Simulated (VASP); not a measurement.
# CdTeH2 in VASP: a series of runs, part 2 of 2

VASP 6.6.1. The steps go on from the part before.

## Step 3: Single point, PBE+D3(BJ)

INCAR

```
PREC     = Accurate       # precision mode
ENCUT    = 400            # plane-wave cutoff, eV
EDIFF    = 1E-6           # SCF threshold, eV
ISMEAR   = 0              # smearing method
SIGMA    = 0.05           # smearing width, eV
LREAL    = False          # projectors in reciprocal space
LASPH    = True           # aspherical terms in the spheres
NELM     = 120            # most SCF steps
ALGO     = Normal         # electronic algorithm
ISIF     = 2              # what is computed and relaxed
LWAVE    = False          # write WAVECAR
LCHARG   = False          # write CHGCAR
LDIPOL   = True         
IDIPOL   = 3            
DIPOL    = 0.5 0.5 0.267
GGA      = PE             # functional
IVDW     = 12             # dispersion correction
ISYM     = 0            
NBANDS   = 18             # bands
GGA_COMPAT= False        
NELMDL   = -8
```

KPOINTS

```
regular mesh
0
Gamma
  6 6 1
```

POSCAR

```
CdTeH2
1.0
    4.6795477151      0.0000000000      0.0000000000
   -2.3397738575      4.0526071995      0.0000000000
    0.0000000000      0.0000000000     18.5299487853
Cd Te H
1 1 2
Direct
    0.3333333333      0.6666666667      0.2444663414
    0.6666666667      0.3333333333      0.2158667596
   -0.1140623745      0.1140623745      0.3032900334
    0.1140623745     -0.1140623745      0.3032900334
```

Potentials or basis: VASP PAW PBE potentials, release 64 (Cd, Te, H).

On the command line:

```bash
$ cat potpaw_PBE.64/Cd/POTCAR potpaw_PBE.64/Te/POTCAR potpaw_PBE.64/H/POTCAR > POTCAR
$ mpirun -np 1 vasp_std > vasp.out
```

OUTCAR:

```text
PREC = Accurate
   ENCUT = 400
   EDIFF = 1E-6
   ISMEAR = 0
   LREAL = False
   LASPH = True
   NELM = 120
   ISIF = 2
   GGA = PE
   IVDW = 12
   ISYM = 0
   NELMDL = -8
 IVDW          = 12

 ion  position               nearest neighbor table
   1  0.333  0.667  0.244-   4 2.08   2 2.75   2 2.75   2 2.75
   2  0.667  0.333  0.216-   1 2.75   1 2.75   1 2.75
   3  0.886  0.114  0.303-
   4  0.114  0.886  0.303-   1 2.08

IMPORTANT INFORMATION: All symmetrisations will be switched off!
NOSYMM: (Re-)initialisation of all symmetry stuff for point group C_1.

----------------------------------------------------------------------------------------

                                     Primitive cell

  volume of cell :     351.4088

  direct lattice vectors                    reciprocal lattice vectors
     4.679547715  0.000000000  0.000000000     0.213695866  0.123377366  0.000000000
    -2.339773857  4.052607199  0.000000000     0.000000000  0.246754731  0.000000000
     0.000000000  0.000000000 18.529948785     0.000000000  0.000000000  0.053966690

  length of vectors
     4.679547715  4.679547715 18.529948785     0.246754731  0.246754731  0.053966690

  position of ions in fractional coordinates (direct lattice)
     0.333333333  0.666666667  0.244466341
     0.666666667  0.333333333  0.215866760
     0.885937625  0.114062375  0.303290033
     0.114062375  0.885937625  0.303290033

  ion indices of the primitive-cell ions
   primitive index   ion index
                 1           1
                 2           2
                 3           3
                 4           4

----------------------------------------------------------------------------------------

 KPOINTS: regular mesh

Automatic generation of k-mesh.
 Grid dimensions read from file:
 generate k-points for:    6    6    1

 Generating k-lattice:

  Cartesian coordinates                     Fractional coordinates (reciprocal lattice)
     0.035615978  0.020562894  0.000000000     0.166666667 -0.000000000  0.000000000
[... 80 lines left out ...]
   LHFCALC =     F    Hartree Fock is set to
   AEXX    =    0.0000 exact exchange contribution
   IVDW    =    12    specifies the selected vdW correction
   LEPSILON=     F    determine dielectric tensor
   LRPA    =     F    only Hartree local field effects (RPA)
 non-spin polarized calculation
 Gauss-broadening in eV      SIGMA  =   0.05
  energy-cutoff  :      400.00
  volume of cell :      351.41
 maximum number of plane-waves:      6399
 NGX is ok and might be reduce to    32
   NGX = 15   NGY = 15   NGZ = 61

 number of electron      20.0000007 magnetization

 dipolmoment           0.000000      0.000000      0.060223 electrons x Angstroem

 Free energy of the ion-electron system (eV)
  ---------------------------------------------------
  ext. energy  EPLUGINS =         0.00000000
  ---------------------------------------------------
  free energy    TOTEN  =        -7.77036506 eV

  energy without entropy =       -7.77036506  energy(sigma->0) =       -7.77036506

 E-fermi :  -3.1222     XC(G=0):  -2.5429

 val. band max:       -3.3237407524   @ k =   0.1667   0.1667   0.0000
 cond. band min:      -2.9249304502   @ k =   0.0000   0.0000   0.0000
 fundamental gap:      0.3988103022
 Fermi energy:        -3.1221502626

 k-point     1 :       0.0000    0.0000    0.0000
  band No.  band energies     occupation
      1     -14.9746      2.00000
      2     -12.3552      2.00000
      3     -12.2633      2.00000
      4     -11.9797      2.00000
      5     -11.9620      2.00000
      6     -11.7894      2.00000
[... 397 lines left out ...]
      5     -11.9826      2.00000
      6     -11.5663      2.00000
[... 10 lines left out ...]
     17       3.8300      0.00000
     18       3.9299      0.00000

------------------------ aborting loop because EDIFF is reached ----------------------------------------

 vacuum level on the upper side and lower side of the slab       (xc-potential included)         0.084        -0.494

 Edisp (eV)   -0.47546

 E8    (eV) :    -0.2024

  FORCE on cell =-STRESS in cart. coord.  units (eV):
  Direction    XX          YY          ZZ          XY          YZ          ZX
  --------------------------------------------------------------------------------------
  -------------------------------------------------------------------------------------
  Total      -2.42826     1.20609    -0.40636     3.14743     0.45601    -0.78984
  in kB     -11.07115     5.49891    -1.85270    14.35009     2.07909    -3.60109
  external pressure =       -2.47 kB  Pullay stress =        0.00 kB

 VOLUME and BASIS-vectors are now :
 -----------------------------------------------------------------------------
  energy-cutoff  :      400.00
  volume of cell :      351.41
      direct lattice vectors                 reciprocal lattice vectors
     4.679547715  0.000000000  0.000000000     0.213695866  0.123377366  0.000000000
    -2.339773857  4.052607199  0.000000000     0.000000000  0.246754731  0.000000000
     0.000000000  0.000000000 18.529948785     0.000000000  0.000000000  0.053966690

 POSITION                                       TOTAL-FORCE (eV/Angst)
 -----------------------------------------------------------------------------------
     -0.00000      2.70174      4.52995        -0.112024      0.064677      0.337740
      2.33977      1.35087      4.00000         0.563259     -0.325198     -0.112284
      3.87891      0.46225      5.61995         0.796066     -0.459609     -0.382081
     -1.53913      3.59036      5.61995        -1.247301      0.720130      0.156625
 -----------------------------------------------------------------------------------
    total drift:                               -0.000000      0.000000     -0.000782

  FREE ENERGIE OF THE ION-ELECTRON SYSTEM (eV)
  ---------------------------------------------------
  free  energy   TOTEN  =        -8.2458295432 eV

  energy  without entropy=       -8.2458295430  energy(sigma->0) =       -8.24582954

 vacuum level on the upper side and lower side of the slab         1.688         1.095
```

OSZICAR:

```text
N       E                     dE             d eps       ncg     rms          rms(c)
DAV:   1     0.123880663306E+03    0.12388E+03   -0.54479E+03   720   0.621E+02
DAV:   2     0.163045970069E+01   -0.12225E+03   -0.11756E+03   878   0.166E+02
DAV:   3    -0.817763383082E+01   -0.98081E+01   -0.97594E+01   812   0.584E+01
[... 13 lines left out ...]
DAV:  17    -0.777033002558E+01   -0.28916E-04   -0.16433E-06   652   0.536E-03    0.184E-03
DAV:  18    -0.777035651859E+01   -0.26493E-04   -0.16640E-06   638   0.355E-03    0.115E-03
DAV:  19    -0.777036129443E+01   -0.47758E-05   -0.18978E-07   638   0.138E-03    0.592E-04
DAV:  20    -0.777036469793E+01   -0.34035E-05   -0.39600E-07   668   0.165E-03    0.632E-04
DAV:  21    -0.777036505638E+01   -0.35845E-06   -0.15154E-08   738   0.602E-04
   1 F= -.82458295E+01 E0= -.82458295E+01  d E =-.273760E-09
```

It took 2.7 min on 1 thread of Intel Xeon 6975P-C (Granite Rapids), shared host; peak memory 0.4 GiB.

What came out:

```yaml
Free_energy: -8.2458 eV
Largest_force: 1.449 eV/Å
Band_gap_on_the_k_mesh: 0.40 eV (least direct gap 0.77 eV)
Dispersion_energy_per_atom: -0.119 eV
```

Forces on the atoms (eV/Å):
```
Cd  -0.112  0.065  0.338
Te   0.563 -0.325 -0.112
H    0.796 -0.460 -0.382
H   -1.247  0.720  0.157
```

Caveat: spin-orbit coupling is left out, which moves the levels of the heavy elements.
